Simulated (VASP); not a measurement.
## Mn: single point with PBE

Crystal: Mn.

```
Mn
1.0
     2.74534    0.00000    0.00000
     0.00000    2.74534    0.00000
     0.00000    0.00000    2.74534
Mn
2
Direct
  0.00000 0.00000 0.00000
  0.50000 0.50000 0.50000
```

This isn't the form of Mn at room conditions, which is a 58-atom cubic cell.

```json
{
  "Program": "VASP 6.6.1",
  "Task": "single point",
  "Functional": "PBE",
  "Potentials or basis": "VASP PAW PBE potentials, release 64 (Mn_pv)",
  "Cutoff": "520 eV",
  "k mesh": "13 × 13 × 13",
  "Occupations": "fermi-dirac, width 0.05 eV",
  "Spin": "collinear spin, ferromagnetic start",
  "Starting moments": "[-0.785, -0.785] μB",
  "Dipole correction": "no",
  "Further INCAR settings": "ALGO = Normal; EDIFF = 1e-07; NBANDS = 24"
}
```

| Property | Result |
| --- | --- |
| Pressure | 14.9 GPa |
| Net moment | -1.28 μB per cell |
| Site moments | Mn -0.64 μB |
| Valence electrons inside the program's atomic spheres | Mn 12.05 |

Levels at points of the mesh, in eV from the Fermi level:
Spin up:
```csv
k point,band 8,band 9,band 10,band 11,band 12,band 13,band 14,band 15,band 16,band 17
"(0.00, 0.00, 0.00)",-4.77,-4.77,-1.36,-1.36,-1.36,0.82,0.82,2.02,2.02,2.02
```
Spin down:
```
           k point  band 11  band 12  band 13  band 14  band 15  band 16  band 17  band 18
(0.00, 0.00, 0.00)    -1.89    -1.89     0.02     0.02     1.41     1.41     1.41    10.90
```

Wall time 32 s on 1 thread of Intel(R) Xeon(R) 6975P-C (Granite Rapids), on a shared host, peak memory 0.17 GiB.

Caveat: the cell stands under pressure.
